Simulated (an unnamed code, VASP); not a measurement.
**One calculation of TaHO2, two programs**

The input INCAR:

```
SYSTEM = TaHO2
ALGO = Normal
EDIFF = 1E-7
ENCUT = 520
GGA = PE
ISIF = 2
ISMEAR = 0
LASPH = .True.
LCHARG = .False.
LREAL = .False.
LWAVE = .False.
NBANDS = 34
NELM = 100
PREC = Accurate
SIGMA = 0.2
```

File KPOINTS:

```
k-points
0
Gamma
  8 4 4
  0 0 0
```

The input POSCAR:

```
TaHO2
1.0
    1.4717972446     -2.5492276061      0.0000000000
   -4.4153917339     -2.5492276061      0.0000000000
    0.0000000000      0.0000000000     -5.6014139300
Ta H O
2 2 4
Direct
    0.5000000000      0.8333333333      0.0000000000
    0.0000000000      0.3333333333      0.0000000000
    0.0000000000      0.6666666667      0.5000000000
    0.5000000000      0.1666666667      0.5000000000
    1.0000000000      1.0000000000      0.7799709948
    0.5000000000      0.5000000000      0.7799709948
    1.0000000000      1.0000000000      0.2200290052
    0.5000000000      0.5000000000      0.2200290052
```

Input for the unnamed code:

```yaml
crystal:
  lattice:
    - [1.4717972446, -2.5492276061, 0.0]
    - [-4.4153917339, -2.5492276061, 0.0]
    - [0.0, 0.0, -5.60141393]
  atoms:
    - { symbol: Ta, position: [0.5, 0.8333333333, 0.0] }
    - { symbol: Ta, position: [0.0, 0.3333333333, 0.0] }
    - { symbol: H, position: [0.0, 0.6666666667, 0.5] }
    - { symbol: H, position: [0.5, 0.1666666667, 0.5] }
    - { symbol: O, position: [1.0, 1.0, 0.7799709948] }
    - { symbol: O, position: [0.5, 0.5, 0.7799709948] }
    - { symbol: O, position: [1.0, 1.0, 0.2200290052] }
    - { symbol: O, position: [0.5, 0.5, 0.2200290052] }
basis:
  ecutwfc: 420
kpoints:
  mp_grid: { grid: [8, 4, 4] }
hamiltonian:
  xc: pbe
scf:
  occupations: { method: gaussian, width: 0.2 }
  lower_state_search: "off"
output:
  forces: true
  stress: true
  eigenvalues: true
```

Alike in both runs: task single point; functional PBE; k mesh 8 × 4 × 4; occupations gaussian, width 0.2 eV; no spin polarisation.

|  | VASP | unnamed code |
| --- | --- | --- |
| version | VASP 6.6.1 | unnamed code |
| potentials or method | VASP PAW PBE potentials, release 64 (Ta_pv, H, O), cutoff 520 eV | scalar-relativistic, plane waves, PAW |
| valence electrons in the cell | 48 | 52 |

VASP gave:

```
gap on the k mesh at the Fermi level (eV)                     : none
pressure (GPa)                                                : 0.7
traceless stress, the component that is largest in VASP (GPa) : 0.05
rms of the force components (eV/Å)                            : 0.047
```

Problem. What did the unnamed code give for the same quantities?

Solution. gap on the k mesh at the Fermi level (eV): none; pressure (GPa): 0.1; traceless stress, the component that is largest in VASP (GPa): 0.11; rms of the force components (eV/Å): 0.025.

Atom by atom the forces differ by 0.041 eV/Å (rms over components). A gap of «none» marks a metal or a gap that the smearing closes. VASP's potentials hold 48 valence electrons a cell and the unnamed code's 52, so a difference there can come from the potentials and not from the codes.

Neither program's run includes spin-orbit coupling.

Cost of the runs:

- unnamed code: 22 s of wall time on 1 thread of an Arm Neoverse N1, started by `dft run input.yaml --threads 1 --pin off --max-ram 2560MiB --backend cpu --events-out ev --progress --plain --runs-dir out`.

Each time is that of a single run on a shared host, so it is rough. A run may also have computed things that aren't shown. The unnamed code was a development build. These times show the scale of the cost.
